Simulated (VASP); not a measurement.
# PbSe (Fm-3m) in VASP: notebook

The runs below take PbSe through single point, relaxation of cell and atoms, with PBE.

Program: VASP 6.6.1. These are calculated values, not measurements. Logs are shortened: lines on timing, memory, paths and dates and some standing lists are left out, and cuts for length are marked.

## 1. The cell of the first run

It takes space group Fm-3m (No. 225, cubic). The conventional cell has a = 6.135 Å, b = 6.135 Å, c = 6.135 Å, α = 90.00°, β = 90.00°, γ = 90.00°. Pb (site symmetry m-3m) has 6 Se at 3.07 Å within 4.0 Å. Se (site symmetry m-3m) has 6 Pb at 3.07 Å within 4.0 Å.

## 2. Single point, PBE

Contents of INCAR:

```
PREC     = Accurate       # precision mode
ENCUT    = 500            # plane-wave cutoff, eV
EDIFF    = 1E-6           # SCF threshold, eV
ISMEAR   = 1              # smearing method
SIGMA    = 0.01           # smearing width, eV
LREAL    = F              # projectors in reciprocal space
LASPH    = T              # aspherical terms in the spheres
NELM     = 120            # most SCF steps
ALGO     = Normal         # electronic algorithm
ISIF     = 2              # what is computed and relaxed
LWAVE    = F              # write WAVECAR
LCHARG   = F              # write CHGCAR
GGA      = PE             # functional
NBANDS   = 17             # bands
GGA_COMPAT= F
```

Contents of KPOINTS:

```
Automatic mesh
0
Gamma
  6 6 6
```

Contents of POSCAR:

```
PbSe
1.0
    0.0000000000      3.0676918609      3.0676918609
    3.0676918609      0.0000000000      3.0676918609
    3.0676918609      3.0676918609      0.0000000000
Pb Se
1 1
Direct
    0.0000000000      0.0000000000      0.0000000000
    0.5000000000      0.5000000000      0.5000000000
```

Potentials or basis: VASP PAW PBE potentials, release 64 (Pb_d, Se).

Run with:

```
$ cat potpaw_PBE.64/Pb_d/POTCAR potpaw_PBE.64/Se/POTCAR > POTCAR
$ mpirun -np 1 vasp_std > vasp.out
```

OUTCAR:

```text
PREC = Accurate
   ENCUT = 500
   EDIFF = 1E-6
   ISMEAR = 1
   LREAL = F
   LASPH = T
   NELM = 120
   ISIF = 2
   GGA = PE

 ion  position               nearest neighbor table
   1  0.000  0.000  0.000-   2 3.07   2 3.07   2 3.07   2 3.07   2 3.07   2 3.07
   2  0.500  0.500  0.500-   1 3.07   1 3.07   1 3.07   1 3.07   1 3.07   1 3.07

  LATTYP: Found a face centered cubic cell.
 ALAT       =     6.1353837218

  Lattice vectors:

 A1 = (   0.0000000000,   3.0676918609,   3.0676918609)
 A2 = (   3.0676918609,   0.0000000000,   3.0676918609)
 A3 = (   3.0676918609,   3.0676918609,   0.0000000000)

Analysis of symmetry for initial positions (statically):
=====================================================================
 Subroutine PRICEL returns:
 Original cell was already a primitive cell.

 Routine SETGRP: Setting up the symmetry group for a
 face centered cubic supercell.

 Subroutine GETGRP returns: Found 48 space group operations
 (whereof 48 operations were pure point group operations)
 out of a pool of 48 trial point group operations.

The static configuration has the point symmetry O_h .

Analysis of symmetry for dynamics (positions and initial velocities):
=====================================================================
 Subroutine PRICEL returns:
 Original cell was already a primitive cell.

 Routine SETGRP: Setting up the symmetry group for a
 face centered cubic supercell.

 Subroutine GETGRP returns: Found 48 space group operations
 (whereof 48 operations were pure point group operations)
 out of a pool of 48 trial point group operations.

The dynamic configuration has the point symmetry O_h .

 Subroutine INISYM returns: Found 48 space group operations
 (whereof 48 operations are pure point group operations),
 and found     1 'primitive' translations

----------------------------------------------------------------------------------------

                                     Primitive cell

  volume of cell :      57.7385

  direct lattice vectors                    reciprocal lattice vectors
     0.000000000  3.067691861  3.067691861    -0.162988991  0.162988991  0.162988991
     3.067691861  0.000000000  3.067691861     0.162988991 -0.162988991  0.162988991
     3.067691861  3.067691861  0.000000000     0.162988991  0.162988991 -0.162988991

  length of vectors
     4.338371435  4.338371435  4.338371435     0.282305213  0.282305213  0.282305213

  position of ions in fractional coordinates (direct lattice)
     0.000000000  0.000000000  0.000000000
     0.500000000  0.500000000  0.500000000

  ion indices of the primitive-cell ions
   primitive index   ion index
                 1           1
                 2           2

----------------------------------------------------------------------------------------

 KPOINTS: Automatic mesh

Automatic generation of k-mesh.
 Grid dimensions read from file:
 generate k-points for:    6    6    6

 Generating k-lattice:

  Cartesian coordinates                     Fractional coordinates (reciprocal lattice)
    -0.027164832  0.027164832  0.027164832     0.166666667  0.000000000  0.000000000
     0.027164832 -0.027164832  0.027164832     0.000000000  0.166666667  0.000000000
     0.027164832  0.027164832 -0.027164832     0.000000000  0.000000000  0.166666667

  Length of vectors
     0.047050869  0.047050869  0.047050869

  Shift w.r.t. Gamma in fractional coordinates (k-lattice)
     0.000000000  0.000000000  0.000000000

 Subroutine IBZKPT returns following result:
 ===========================================

 Found     16 irreducible k-points:

 Following reciprocal coordinates:
            Coordinates               Weight
  0.000000  0.000000  0.000000      1.000000
  0.166667  0.000000  0.000000      8.000000
  0.333333  0.000000  0.000000      8.000000
  0.500000  0.000000  0.000000      4.000000
  0.166667  0.166667  0.000000      6.000000
  0.333333  0.166667  0.000000     24.000000
[... 8 lines left out ...]
 -0.333333  0.333333  0.166667     24.000000
 -0.333333  0.500000  0.166667     12.000000
   k-points           NKPTS =     16   k-points in BZ     NKDIM =     16   number of bands    NBANDS=     17
   number of dos      NEDOS =    301   number of ions     NIONS =      2
   total plane-waves  NPLWV =  32768
   dimension x,y,z NGX =    32 NGY =   32 NGZ =   32
   dimension x,y,z NGXF=    64 NGYF=   64 NGZF=   64
   ions per type =               1   1
   NGX,Y,Z   is equivalent  to a cutoff of  12.26, 12.26, 12.26 a.u.
   NGXF,Y,Z  is equivalent  to a cutoff of  24.52, 24.52, 24.52 a.u.
 SYSTEM =  unknown system
   PREC   = accura    normal or accurate (medium, high low for compatibility)
   ISTART =      0    job   : 0-new  1-cont  2-samecut
   ICHARG =      2    charge: 1-file 2-atom 10-const
   ISPIN  =      1    spin polarized calculation?
   LNONCOLLINEAR =      F non collinear calculations
   LSORBIT =      F    spin-orbit coupling
   LASPH  =      T    aspherical Exc in radial PAW
   ENCUT  =  500.0 eV  36.75 Ry    6.06 a.u.   7.91  7.91  7.91*2*pi/ulx,y,z
   NELM   =    120;   NELMIN=  2; NELMDL= -5     # of ELM steps
   EDIFF  = 0.1E-05   stopping-criterion for ELM
   LREAL  =      F    real-space projection
   EDIFFG = 0.1E-04   stopping-criterion for IOM
   NSW    =      0    number of steps for IOM
   IBRION =     -1    ionic relax: 0-MD 1-quasi-New 2-CG
   NFREE  =      0    steps in history (QN), initial steepest desc. (CG)
   ISIF   =      2    stress and relaxation
   ISYM   =      2    0-nonsym 1-usesym 2-fastsym
   POTIM  = 0.5000    time-step for ionic-motion
   TEBEG  =    0.0;   TEEND  =   0.0 temperature during run
   PSTRESS=    0.0 pullay stress
   NELECT =      20.0000    total number of electrons
   NUPDOWN=      -1.0000    fix difference up-down
   EMIN   =  10.00;   EMAX   =-10.00  energy-range for DOS
   EFERMI =   0.00;   METHOD = LEGACY
   ISMEAR =     1;   SIGMA  =   0.01  broadening in eV -4-tet -1-fermi 0-gaus
   EFERMI_NEDOS =   21; number of points for ismear=-14 and -15
   IALGO  =     38    algorithm
   IMIX   =      4    mixing-type and parameters
     AMIX     =   0.40;   BMIX     =  1.00
     AMIX_MAG =   1.60;   BMIX_MAG =  1.00
  volume/ion in A,a.u.               =      28.87       194.82
  Fermi-wavevector in a.u.,A,eV,Ry     =   1.149731  2.172677 17.985304  1.321883
  Thomas-Fermi vector in A             =   2.286399
   LORBIT       =      0    0 simple, 1 ext, 2 COOP (PROOUT), +10 PAW based schemes
   GGA     = PE    functional components
   LHFCALC =     F    Hartree Fock is set to
   AEXX    =    0.0000 exact exchange contribution
   IVDW    =     0    specifies the selected vdW correction
   LEPSILON=     F    determine dielectric tensor
   LRPA    =     F    only Hartree local field effects (RPA)
 non-spin polarized calculation
 Methfessel and Paxton  Order N= 1 SIGMA  =   0.01
  energy-cutoff  :      500.00
  volume of cell :       57.74
 maximum number of plane-waves:      1484
   NGX = 15   NGY = 15   NGZ = 15

 number of electron      19.9999998 magnetization

 Free energy of the ion-electron system (eV)
  ---------------------------------------------------
  ext. energy  EPLUGINS =         0.00000000
  ---------------------------------------------------
  free energy    TOTEN  =        -8.18680541 eV

  energy without entropy =       -8.18680541  energy(sigma->0) =       -8.18680541

 E-fermi :   5.0332     XC(G=0):  -9.4995

 val. band max:        4.9764494922   @ k =   0.5000   0.0000   0.0000
 cond. band min:       5.2917942105   @ k =   0.5000   0.0000   0.0000
 fundamental gap:      0.3153447183
 Fermi energy:         5.0331588058

 k-point     1 :       0.0000    0.0000    0.0000
  band No.  band energies     occupation
      1     -11.8415      2.00000
      2     -11.8415      2.00000
      3     -11.8415      2.00000
      4     -11.8373      2.00000
      5     -11.8373      2.00000
      6      -8.5548      2.00000
[... 9 lines left out ...]
     16      11.5139      0.00000
     17      13.1767      0.00000

 k-point     2 :       0.1667    0.0000    0.0000
  band No.  band energies     occupation
      1     -11.8441      2.00000
      2     -11.8441      2.00000
      3     -11.8405      2.00000
      4     -11.8325      2.00000
      5     -11.8325      2.00000
      6      -8.3504      2.00000
[... 9 lines left out ...]
     16      12.0885      0.00000
     17      14.8613      0.00000

 k-point     3 :       0.3333    0.0000    0.0000
  band No.  band energies     occupation
      1     -11.8557      2.00000
      2     -11.8557      2.00000
      3     -11.8390      2.00000
      4     -11.8167      2.00000
      5     -11.8167      2.00000
      6      -7.8442      2.00000
[... 9 lines left out ...]
     16      13.5358      0.00000
     17      16.7687      0.00000

 k-point     4 :       0.5000    0.0000    0.0000
  band No.  band energies     occupation
      1     -11.8616      2.00000
      2     -11.8616      2.00000
      3     -11.8385      2.00000
      4     -11.8087      2.00000
      5     -11.8087      2.00000
      6      -7.5056      2.00000
[... 9 lines left out ...]
     16      15.1407      0.00000
     17      15.1407      0.00000
[... 183 lines left out ...]
      1     -11.8999      2.00000
      2     -11.8417      2.00000
      3     -11.8404      2.00000
      4     -11.8140      2.00000
      5     -11.8098      2.00000
      6      -7.4568      2.00000
[... 9 lines left out ...]
     16      15.2286      0.00000
     17      15.5583      0.00000

 k-point    15 :      -0.3333    0.3333    0.1667
  band No.  band energies     occupation
      1     -11.9086      2.00000
      2     -11.8438      2.00000
      3     -11.8286      2.00000
      4     -11.8257      2.00000
      5     -11.8034      2.00000
      6      -7.2190      2.00000
[... 9 lines left out ...]
     16      16.3570      0.00000
     17      16.4139      0.00000

 k-point    16 :      -0.3333    0.5000    0.1667
  band No.  band energies     occupation
      1     -11.9354      2.00000
      2     -11.8444      2.00000
      3     -11.8316      2.00000
      4     -11.8139      2.00000
      5     -11.7980      2.00000
      6      -7.1243      2.00000
[... 9 lines left out ...]
     16      16.6203      0.00000
     17      17.6322      0.00000

------------------------ aborting loop because EDIFF is reached ----------------------------------------

  FORCE on cell =-STRESS in cart. coord.  units (eV):
  Direction    XX          YY          ZZ          XY          YZ          ZX
  --------------------------------------------------------------------------------------
  -------------------------------------------------------------------------------------
  Total        0.7131603      0.7131603      0.7131603     -0.0000000     -0.0000000      0.0000000
  in kB       19.7893966     19.7893966     19.7893966     -0.0000000     -0.0000000      0.0000000
  external PRESSURE =      19.7893966 kB  Pullay stress =       0.0000000 kB

 VOLUME and BASIS-vectors are now :
 -----------------------------------------------------------------------------
  energy-cutoff  :      500.00
  volume of cell :       57.74
      direct lattice vectors                 reciprocal lattice vectors
     0.000000000  3.067691861  3.067691861    -0.162988991  0.162988991  0.162988991
     3.067691861  0.000000000  3.067691861     0.162988991 -0.162988991  0.162988991
     3.067691861  3.067691861  0.000000000     0.162988991  0.162988991 -0.162988991

 POSITION                                       TOTAL-FORCE (eV/Angst)
 -----------------------------------------------------------------------------------
      0.00000      0.00000      0.00000         0.000000      0.000000      0.000000
      3.06769      3.06769      3.06769         0.000000     -0.000000     -0.000000
 -----------------------------------------------------------------------------------
    total drift:                                0.000000     -0.000000     -0.000000

  FREE ENERGIE OF THE ION-ELECTRON SYSTEM (eV)
  ---------------------------------------------------
  free  energy   TOTEN  =        -8.1868054069 eV

  energy  without entropy=       -8.1868054069  energy(sigma->0) =       -8.18680541
```

It took 17 s on 1 thread of Intel Xeon 8481C, shared host; peak memory 0.17 GiB.

What came out:

* Free energy: -8.1868 eV
* Pressure: 2.0 GPa
* Band gap on the k mesh: 0.32 eV

Caveat: spin-orbit coupling is left out, which moves the levels of the heavy elements.

## 3. Single point, PBE

This run uses another cell than the first one, of 26.22 Å³/atom.

Contents of INCAR:

```
SYSTEM = PbSe
  PREC = Accurate
  ENCUT = 500
  EDIFF = 1E-6
  ISMEAR = 1
  SIGMA = 0.00653
  LREAL = .FALSE.
  LASPH = .TRUE.
  NELM = 120
  ALGO = Normal
  ISIF = 2
  LWAVE = .FALSE.
  LCHARG = .FALSE.
  GGA = PE
  NBANDS = 17
  GGA_COMPAT = .FALSE.
```

Contents of KPOINTS:

```
regular mesh
0
G
  6 6 6
  0 0 0
```

Contents of POSCAR:

```
PbSe
1.0
    0.0000000000      2.9709913201      2.9709913201
    2.9709913201      0.0000000000      2.9709913201
    2.9709913201      2.9709913201      0.0000000000
Pb Se
1 1
Direct
    0.0000000000      0.0000000000      0.0000000000
    0.5000000000      0.5000000000      0.5000000000
```

Potentials or basis: VASP PAW PBE potentials, release 64 (Pb_d, Se).

Run with:

```
$ cat potpaw_PBE.64/Pb_d/POTCAR potpaw_PBE.64/Se/POTCAR > POTCAR
$ mpirun -np 1 vasp_std > vasp.out
```

OUTCAR:

```text
SYSTEM = PbSe
   PREC = Accurate
   ENCUT = 500
   EDIFF = 1E-6
   ISMEAR = 1
   LREAL = .FALSE.
   LASPH = .TRUE.
   NELM = 120
   ISIF = 2
   GGA = PE

 ion  position               nearest neighbor table
   1  0.000  0.000  0.000-   2 2.97   2 2.97   2 2.97   2 2.97   2 2.97   2 2.97
   2  0.500  0.500  0.500-   1 2.97   1 2.97   1 2.97   1 2.97   1 2.97   1 2.97

  LATTYP: Found a face centered cubic cell.
 ALAT       =     5.9419826402

  Lattice vectors:

 A1 = (   0.0000000000,   2.9709913201,   2.9709913201)
 A2 = (   2.9709913201,   0.0000000000,   2.9709913201)
 A3 = (   2.9709913201,   2.9709913201,   0.0000000000)

Analysis of symmetry for initial positions (statically):
=====================================================================
 Subroutine PRICEL returns:
 Original cell was already a primitive cell.

 Routine SETGRP: Setting up the symmetry group for a
 face centered cubic supercell.

 Subroutine GETGRP returns: Found 48 space group operations
 (whereof 48 operations were pure point group operations)
 out of a pool of 48 trial point group operations.

The static configuration has the point symmetry O_h .

Analysis of symmetry for dynamics (positions and initial velocities):
=====================================================================
 Subroutine PRICEL returns:
 Original cell was already a primitive cell.

 Routine SETGRP: Setting up the symmetry group for a
 face centered cubic supercell.

 Subroutine GETGRP returns: Found 48 space group operations
 (whereof 48 operations were pure point group operations)
 out of a pool of 48 trial point group operations.

The dynamic configuration has the point symmetry O_h .

 Subroutine INISYM returns: Found 48 space group operations
 (whereof 48 operations are pure point group operations),
 and found     1 'primitive' translations

----------------------------------------------------------------------------------------

[... 102 lines left out ...]
     AMIX     =   0.40;   BMIX     =  1.00
     AMIX_MAG =   1.60;   BMIX_MAG =  1.00
  volume/ion in A,a.u.               =      26.22       176.97
  Fermi-wavevector in a.u.,A,eV,Ry     =   1.187153  2.243394 19.175137  1.409333
  Thomas-Fermi vector in A             =   2.323311
   LORBIT       =      0    0 simple, 1 ext, 2 COOP (PROOUT), +10 PAW based schemes
   GGA     = PE    functional components
   LHFCALC =     F    Hartree Fock is set to
   AEXX    =    0.0000 exact exchange contribution
   IVDW    =     0    specifies the selected vdW correction
   LEPSILON=     F    determine dielectric tensor
   LRPA    =     F    only Hartree local field effects (RPA)
 non-spin polarized calculation
 Methfessel and Paxton  Order N= 1 SIGMA  =   0.01
  energy-cutoff  :      500.00
  volume of cell :       52.45
 maximum number of plane-waves:      1363
 NGX is ok and might be reduce to    32

 number of electron      19.9999998 magnetization

 Free energy of the ion-electron system (eV)
  ---------------------------------------------------
  ext. energy  EPLUGINS =         0.00000000
  ---------------------------------------------------
  free energy    TOTEN  =        -8.02201371 eV

  energy without entropy =       -8.02202072  energy(sigma->0) =       -8.02201605

 E-fermi :   6.3080     XC(G=0):  -9.9591

 val. band max:        6.2727093102   @ k =   0.5000   0.0000   0.0000
 cond. band min:       6.3134627643   @ k =   0.5000   0.0000   0.0000
 fundamental gap:      0.0407534541
 Fermi energy:         6.3079652734

 k-point     1 :       0.0000    0.0000    0.0000
  band No.  band energies     occupation
      1     -10.7980      2.00000
      2     -10.7980      2.00000
      3     -10.7960      2.00000
      4     -10.7960      2.00000
      5     -10.7960      2.00000
      6      -8.1945      2.00000
[... 297 lines left out ...]
      4     -10.7563      2.00000
      5     -10.7324      2.00000
      6      -6.3573      2.00000
[... 9 lines left out ...]
     16      18.2621      0.00000
     17      18.9171      0.00000

------------------------ aborting loop because EDIFF is reached ----------------------------------------

  FORCE on cell =-STRESS in cart. coord.  units (eV):
  Direction    XX          YY          ZZ          XY          YZ          ZX
  --------------------------------------------------------------------------------------
  -------------------------------------------------------------------------------------
  Total        2.6321749      2.6321749      2.6321749     -0.0000000     -0.0000000     -0.0000000
  in kB       80.4065037     80.4065037     80.4065037     -0.0000000     -0.0000000     -0.0000000
  external PRESSURE =      80.4065037 kB  Pullay stress =       0.0000000 kB

 VOLUME and BASIS-vectors are now :
 -----------------------------------------------------------------------------
  energy-cutoff  :      500.00
  volume of cell :       52.45
      direct lattice vectors                 reciprocal lattice vectors
     0.000000000  2.970991320  2.970991320    -0.168293996  0.168293996  0.168293996
     2.970991320  0.000000000  2.970991320     0.168293996 -0.168293996  0.168293996
     2.970991320  2.970991320  0.000000000     0.168293996  0.168293996 -0.168293996

 POSITION                                       TOTAL-FORCE (eV/Angst)
 -----------------------------------------------------------------------------------
      0.00000      0.00000      0.00000         0.000000      0.000000      0.000000
      2.97099      2.97099      2.97099        -0.000000     -0.000000     -0.000000
 -----------------------------------------------------------------------------------
    total drift:                                0.000000     -0.000000     -0.000000

  FREE ENERGIE OF THE ION-ELECTRON SYSTEM (eV)
  ---------------------------------------------------
  free  energy   TOTEN  =        -8.0220137098 eV

  energy  without entropy=       -8.0220207210  energy(sigma->0) =       -8.02201605
```

stdout:

```text
POSCAR found type information on POSCAR PbSe
 POSCAR found :  2 types and       2 ions
 scaLAPACK will be used
 LDA part: xc-table for (Slater+PW92), standard interpolation
 POSCAR, INCAR and KPOINTS ok, starting setup
 FFT: planning ... GRIDC
 FFT: planning ... GRID_SOFT
 FFT: planning ... GRID
 WAVECAR not read
 entering main loop
```

Wall time 17 s (1 thread of Intel Xeon 8481C, shared host); peak memory 0.17 GiB.

What came out:

```
Free energy            : -8.0220 eV
Pressure               : 8.0 GPa
Band gap on the k mesh : 0.04 eV
```

Caveat: the cell stands under pressure; spin-orbit coupling is left out, which moves the levels of the heavy elements.

(Part 1 of 2 ends here.)
